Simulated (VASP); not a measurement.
TiCo2: single point with PBE

Crystal: TiCo2.

```
Ti Co
1.0
     3.42256    0.00000    0.00000
    -1.71128    2.96403    0.00000
     0.00000    0.00000    3.58874
Ti Co
1 2
Direct
  0.00000 0.00000 0.23390
  0.33333 0.66667 0.80359
  0.66667 0.33333 0.80359
```

```json
{
  "Program": "VASP 6.6.1",
  "Task": "single point",
  "Functional": "PBE",
  "Potentials or basis": "VASP PAW PBE potentials, release 64 (Ti_sv, Co)",
  "Cutoff": "520 eV",
  "k mesh": "6 × 6 × 6",
  "Occupations": "gaussian, width 0.1 eV",
  "Spin": "collinear spin, antiferromagnetic start",
  "Starting moments": "[0.0, 3.0, -3.0] μB"
}
```

```json
{"Pressure": "35.0 GPa", "Largest force": "1.923 eV/Å", "Band gap on the k mesh": "zero (filled and empty bands overlap)", "Net moment": "0.00 μB per cell", "Valence electrons inside the program's atomic spheres": "Ti 10.25; Co 8.87"}
```

Forces in eV/Å, atoms in the order of the input:
```
Ti   0.000  0.000  1.923
Co   0.000  0.000 -0.961
Co   0.000  0.000 -0.961
```

Stress tensor (GPa, compression positive):
```
51.64  0.00  0.00
 0.00 51.64  0.00
 0.00  0.00  1.81
```

Levels at points of the mesh, in eV from the Fermi level:
Spin up:
```csv
k point,band 13,band 14,band 15,band 16,band 17,band 18
"(0.00, 0.00, 0.00)",-1.11,-1.11,-0.59,0.42,0.50,0.50
"(0.50, 0.00, 0.00)",-2.04,-0.23,0.12,1.15,1.49,1.58
"(0.00, 0.00, 0.50)",-2.16,-0.54,-0.54,-0.12,1.66,1.66
"(0.50, 0.00, 0.50)",-0.97,-0.37,-0.02,0.17,0.27,0.75
```
Spin down:
| k point | band 11 | band 12 | band 13 | band 14 | band 15 | band 16 | band 17 | band 18 | band 19 | band 20 |
| --- | --- | --- | --- | --- | --- | --- | --- | --- | --- | --- |
| (0.00, 0.00, 0.00) | -2.56 | -2.56 | -1.11 | -1.11 | -0.59 | 0.42 | 0.50 | 0.50 | 2.42 | 2.42 |
| (0.50, 0.00, 0.00) | -3.02 | -2.15 | -2.04 | -0.23 | 0.12 | 1.15 | 1.49 | 1.58 | 2.06 | 2.26 |
| (0.00, 0.00, 0.50) | -2.47 | -2.47 | -2.16 | -0.54 | -0.54 | -0.12 | 1.66 | 1.66 | 1.99 | 2.22 |
| (0.50, 0.00, 0.50) | -1.94 | -1.50 | -0.97 | -0.37 | -0.02 | 0.17 | 0.27 | 0.75 | 1.67 | 1.99 |

It took 100 s on 1 thread of Intel(R) Xeon(R) Platinum 8259CL CPU @ 2.50GHz (Skylake/Cascade Lake), on a shared host, peak memory 0.19 GiB.

Caveat: the starting moments collapsed, and a magnetic state may lie lower; forces of over 1 eV/Å act on the atoms, so gaps and moduli don't describe the material at rest.
